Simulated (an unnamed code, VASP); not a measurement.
# Two plane-wave programs on As

The input INCAR:

```
PREC = Accurate ; ENCUT = 520
EDIFF = 1E-8 ; ISMEAR = -1
SIGMA = 0.08 ; LREAL = F
LASPH = T ; NELM = 60
ALGO = Normal ; ISIF = 2
LWAVE = F ; LCHARG = F
GGA = PS ; LEFG = T
NBANDS = 12
```

Contents of KPOINTS:

```
regular mesh
0
Gamma
  15 15 8
```

POSCAR

```
As
1.0
    2.9825076193      0.0000000000      0.0000000000
   -1.4912538096      2.5829273653      0.0000000000
    0.0000000000      0.0000000000      5.0051600841
As
2
Direct
    0.3333333333      0.6666666667      0.2500000000
    0.6666666667      0.3333333333      0.7500000000
```

Input for the unnamed code:

```yaml
crystal:
  lattice:
    - [2.9825076193, 0.0, 0.0]
    - [-1.4912538096, 2.5829273653, 0.0]
    - [0.0, 0.0, 5.0051600841]
  atoms:
    - { symbol: As, position: [0.3333333333, 0.6666666667, 0.25] }
    - { symbol: As, position: [0.6666666667, 0.3333333333, 0.75] }
kpoints:
  mp_grid: { grid: [15, 15, 8] }
  band_path:
    path:
      - [0.0, 0.0, 0.0]
      - [0.5, 0.0, 0.0]
      - [0.3333333333, 0.3333333333, 0.0]
      - [0.0, 0.0, 0.0]
      - [0.0, 0.0, 0.5]
      - [0.5, 0.0, 0.5]
      - [0.3333333333, 0.3333333333, 0.5]
      - [0.0, 0.0, 0.5]
      - [0.5, 0.0, 0.5]
    npoints: 5
scf:
  occupations: { method: fermi_dirac, width: 0.08 }
hamiltonian:
  xc: pbesol
  pseudopotentials: { kind: paw }
output:
  forces: true
  stress: true
  eigenvalues: true
  efg: { contact_densities: true }
```

Alike in both runs: task electric field gradients; functional PBEsol; k mesh 15 × 15 × 8; occupations fermi-dirac, width 0.08 eV; no spin polarisation.

|  | VASP | unnamed code |
| --- | --- | --- |
| version | VASP 6.6.1 | unnamed code |
| potentials or method | VASP PAW PBE potentials, release 64 (As) | PAW with the unnamed code's default frozen-core files, scalar-relativistic |
| plane-wave cutoff (eV) | 520 | 420 |
| valence electrons in the cell | 10 | 30 |

VASP gave:

| Item | Value |
| --- | --- |
| pressure (GPa) | -3.8 |
| size of Vzz on the site where it differs most (V/Å²) | 0.4 |

Problem. Which values does the unnamed code return?

Solution. Pressure (GPa): -3.9; size of Vzz on the site where it differs most (V/Å²): 0.3.

VASP's potentials were made for PBE, not for PBEsol. VASP's potentials hold 10 valence electrons a cell and the unnamed code's 30, so a difference there can come from the potentials and not from the codes.
